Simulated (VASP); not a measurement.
Here is a VASP 6.6.1 calculation.

File INCAR:

```
SYSTEM = Ho3F2
PREC     = Accurate       ! precision mode
ENCUT    = 600            ! plane-wave cutoff, eV
EDIFF    = 1E-7           ! SCF threshold, eV
ISMEAR   = 0              ! smearing method
SIGMA    = 0.1            ! smearing width, eV
LREAL    = .False.        ! projectors in reciprocal space
LASPH    = .True.         ! aspherical terms in the spheres
NELM     = 200            ! most SCF steps
ALGO     = Normal         ! electronic algorithm
ISIF     = 3              ! what is computed and relaxed
LWAVE    = .False.        ! write WAVECAR
LCHARG   = .False.        ! write CHGCAR
GGA      = PE             ! functional
IBRION   = 2              ! ionic algorithm
NSW      = 100            ! ionic steps
EDIFFG   = -0.01          ! ionic threshold
GGA_COMPAT= .False.      
NELMIN   = 4            
LMAXMIX  = 6              ! l up to which the mixer works
```

KPOINTS

```
Automatic mesh
0
Gamma
  12 12 4
  0 0 0
```

POSCAR

```
Ho3F2
1.0
    3.3524662945      0.0000000000      0.0000000000
    0.0000000000      3.3524662945      0.0000000000
    0.0000000000      0.0000000000      9.4841113469
Ho F
3 2
Direct
    0.0000000000      0.5000000000      0.3561534758
    0.5000000000      0.0000000000      0.6438465242
    0.5000000000      0.5000000000      0.0000000000
    0.5000000000      0.0000000000      0.2851331527
    0.0000000000      0.5000000000      0.7148668473
```

Potentials or basis: VASP PAW PBE potentials, release 64 (Ho_3, F), 4f in core.

Command:

```bash
$ cat potpaw_PBE.64/Ho_3/POTCAR potpaw_PBE.64/F/POTCAR > POTCAR
$ mpirun -np 1 vasp_std > vasp.out
```

Question: What does it give for the space group after relaxing (to 0.1 Å)?

Answer: P-4m2 (No. 115).

Question: Estimate the band gap on the k mesh.

Answer: Zero (an odd number of electrons rules out a gap without spin polarisation).

Question: Predict the relaxed volume.

Answer: 21.69 Å³/atom.

Question: Estimate the relaxed cell.

Answer: a = 3.345 Å, b = 3.345 Å, c = 9.691 Å, α = 90.00°, β = 90.00°, γ = 90.00°.

The path:
```
step  energy change (eV)  largest force (eV/Å)  pressure (GPa)  volume (Å³)
   1              0.0000                0.0655            0.26       106.59
   2             -0.0012                0.0415            0.01       107.12
   3             -0.0014                0.0275           -0.17       107.48
   4             -0.0021                0.0298           -0.06       107.37
   5             -0.0022                0.0322            0.07       107.24
   6             -0.0022                0.0313            0.02       107.29
   7             -0.0023                0.0292            0.02       107.32
   8             -0.0027                0.0254            0.01       107.42
   9             -0.0032                0.0217            0.01       107.62
  10             -0.0036                0.0390           -0.03       108.01
  11             -0.0038                0.0329            0.02       108.01
  12             -0.0040                0.0245            0.10       108.00
  13             -0.0042                0.0157           -0.01       108.32
  14             -0.0043                0.0112           -0.08       108.48
  15             -0.0043                0.0123           -0.06       108.44
  16             -0.0043                0.0026            0.00       108.43
```

Caveat: spin-orbit coupling is left out, which moves the levels of the heavy elements; the 4f electrons are frozen in the core, so they carry no moment and show no levels; the run has no spin polarisation. With open d or f shells a metallic result of PBE can be an artefact of self-interaction; +U or a hybrid may open a gap.

The PBE cell relaxation behind this (5 atoms in its input) needed 32 min of wall time on one MPI rank of Intel Xeon Platinum 8488C (Sapphire Rapids). The host was shared with other jobs.
